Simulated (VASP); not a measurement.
Here is a VASP 6.6.1 calculation.

The input INCAR:

```
SYSTEM = InAs
ALGO = Normal
EDIFF = 1E-6
ENCUT = 500
GGA = PS
GGA_COMPAT = .FALSE.
ISIF = 2
ISMEAR = 0
LASPH = .TRUE.
LCHARG = .FALSE.
LNONCOLLINEAR = .TRUE.
LORBIT = 11
LORBMOM = .TRUE.
LREAL = .FALSE.
LSORBIT = .TRUE.
LWAVE = .FALSE.
MAGMOM = 0 0 0 0 0 0
NBANDS = 30
NELM = 200
PREC = Accurate
SIGMA = 0.01
```

Contents of KPOINTS:

```
k-points
0
G
  6 6 6
  0 0 0
```

POSCAR

```
InAs
1.0
    0.0000000000      3.0180000000      3.0180000000
    3.0180000000      0.0000000000      3.0180000000
    3.0180000000      3.0180000000      0.0000000000
In As
1 1
Direct
    0.0000000000      0.0000000000      0.0000000000
    0.2500000000      0.2500000000      0.2500000000
```

Potentials or basis: VASP PAW PBE potentials, release 64 (In_d, As).

Command:

```sh
$ cat potpaw_PBE.64/In_d/POTCAR potpaw_PBE.64/As/POTCAR > POTCAR
$ mpirun -np 1 vasp_ncl > vasp.out
```

Task: What does it give for the net moment?

Result: 0.00 μB per cell.

Task: Estimate the pressure.

Result: 1.6 GPa.

Moments on the atoms (μB; x, y, z):
```
In  0.00 0.00 0.00
As  0.00 0.00 0.00
```

Caveat: the PAW data sets were made with another functional, which shifts forces and pressure a little.

Timing: the PBEsol single point with spin-orbit coupling behind this (2 atoms in its input) needed 1.7 min of wall time on one MPI rank of Intel Xeon (Emerald Rapids). The host was shared, so the time is rough.
